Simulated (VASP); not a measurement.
Runs of VASP 6.6.1 on Al2O3. The structure is that of space group R3m (No. 160), or close to it. The cells are those of the table. 

```tsv
cell	gap on the mesh (eV)	pressure (GPa)	largest force (eV/Å)
a = 5.619 Å, angles 32.8°, 5 atoms	3.40	-3.7	1.28
a = 6.243 Å, angles 27.5°, 5 atoms	(a)	1.3	0.18
a = 6.132 Å, angles 28.0°, 5 atoms	4.35	5.0	0.18
a = 6.458 Å, angles 26.0°, 5 atoms	(c)	4.4	0.30
a = 5.828 Å, angles 31.1°, 5 atoms	3.56	-6.7	0.53
a = 6.141 Å, angles 28.4°, 5 atoms	3.98	-3.8	0.06
a = 5.709 Å, angles 31.2°, 5 atoms	(b)	(d)	0.65
a = 5.609 Å, angles 32.3°, 5 atoms	3.73	3.3	1.17
```

Alike in all rows: task single point; level PBEsol; potentials or basis VASP PAW PBE potentials, release 64 (Al, O); no spin polarisation; k mesh 9 × 9 × 9; cutoff (eV) 600; smearing gaussian 0.05 eV.

Question: Estimate the missing entries.

Answer: (a) 4.23; (b) 3.99; (c) 4.31; (d) 5.6.

Caveats: the PAW data sets were made with another functional, which shifts forces and pressure a little; an odd mesh through Γ misses points on the zone boundary, where band edges can lie; the cell stands under pressure (at least some runs); the cell stands under tension (at least some runs).

Time and hardware: 8 timed runs behind this (PBEsol single point; inputs of 5 atoms) took 5 to 11 min of wall time each (median 6 min), on one MPI rank of Intel Xeon 8259CL. Launch command: `mpirun -np 1 vasp_std > vasp.out`. The hosts were shared, so the times are rough.
